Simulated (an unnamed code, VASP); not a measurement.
# KF in VASP and in the unnamed code

```
K F
1.0
     0.00000    2.71054    3.11712
     2.90027    0.00000    3.11712
     2.90027    2.71054    0.00000
K F
1 1
Direct
  0.00000 0.00000 0.00000
  0.50000 0.50000 0.50000
```

Change from the starting cell: normal strain along x +0.0700, normal strain along z +0.1500.

Alike in both runs: task single point; functional PBE; k mesh 8 × 8 × 8; occupations gaussian, width 0.05 eV; no spin polarisation.

```csv
,VASP,unnamed code
version,VASP 6.6.1,unnamed code
potentials or method,"VASP PAW PBE potentials, release 64 (K_sv, F)","scalar-relativistic, plane waves, PAW"
plane-wave cutoff (eV),520,520
valence electrons in the cell,16,16
```

VASP gave:

* gap on the k mesh at the Fermi level (eV): 4.98
* least direct gap on the mesh (eV): 4.98
* pressure (GPa): -3.2
* traceless stress, the component that is largest in VASP (GPa): 0.85

Task: Which values does the unnamed code return?

Result: gap on the k mesh at the Fermi level (eV): 4.99; least direct gap on the mesh (eV): 4.99; pressure (GPa): -3.1; traceless stress, the component that is largest in VASP (GPa): 0.79.

With one functional, cell and mesh, what is left measures potentials, basis and numerics.

Time and hardware:

- unnamed code: 2 s of wall time on 1 thread of an Intel Xeon 6975P-C (Granite Rapids), started by `dft run input.yaml --threads 1 --pin off --max-ram 2048MiB --backend cpu --events-out ev --progress --plain --runs-dir out`.

Each run was timed once on a shared host, so it is rough. A run may also have computed things that aren't shown. The unnamed code was a development build. These times show the scale of the cost.
